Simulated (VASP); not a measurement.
Write the native input for VASP 6.6.1 that does the following.

* Task: single point
* Functional: PBE
* Potentials or basis: VASP PAW PBE potentials, release 64 (Pt, F)
* Cutoff: 600 eV
* k mesh: 6 × 6 × 4
* Occupations: gaussian, width 0.1 eV
* Spin: no spin polarisation
* Dipole correction: no
* Further INCAR settings: ALGO = Normal; EDIFF = 1e-06; NBANDS = 19

The structure of PtF2 lies in POSCAR:

```
PtF2
1.0
    2.7724343118      0.0000000000      0.0000000000
   -1.3862171559      2.4009985443      0.0000000000
    0.0000000000      0.0000000000      7.0691555570
Pt F
1 2
Direct
    0.0000000000      0.0000000000      0.0000000000
    0.0000000000      0.0000000000      0.7326380550
    0.0000000000      0.0000000000      0.2673619450
```

One way to write it, as run:

INCAR

```
SYSTEM = PtF2
ALGO = Normal
EDIFF = 1E-6
ENCUT = 600
GGA = PE
GGA_COMPAT = .FALSE.
ISIF = 2
ISMEAR = 0
LASPH = .TRUE.
LCHARG = .TRUE.
LELF = .TRUE.
LREAL = .FALSE.
LVHAR = .TRUE.
LWAVE = .FALSE.
NBANDS = 19
NELM = 120
PREC = Accurate
SIGMA = 0.1
```

KPOINTS

```
k-points
0
G
  6 6 4
  0 0 0
```

Potentials or basis: VASP PAW PBE potentials, release 64 (Pt, F).

Launch:

```sh
$ cat potpaw_PBE.64/Pt/POTCAR potpaw_PBE.64/F/POTCAR > POTCAR
$ mpirun -np 1 vasp_std > vasp.out
```

It gave:

- Pressure: 0.6 GPa
- Largest force: 0.233 eV/Å
- Band gap on the k mesh: zero (bands 12 and 13 overlap by 0.30 eV)

Caveat: the k points lie up to 0.44 Å⁻¹ apart; spin-orbit coupling is left out, which moves the levels of the heavy elements.

Wall time 18 s on 1 thread of Intel(R) Xeon(R) Platinum 8375C CPU @ 2.90GHz (Ice Lake), with other jobs on the host, peak memory 0.19 GiB.
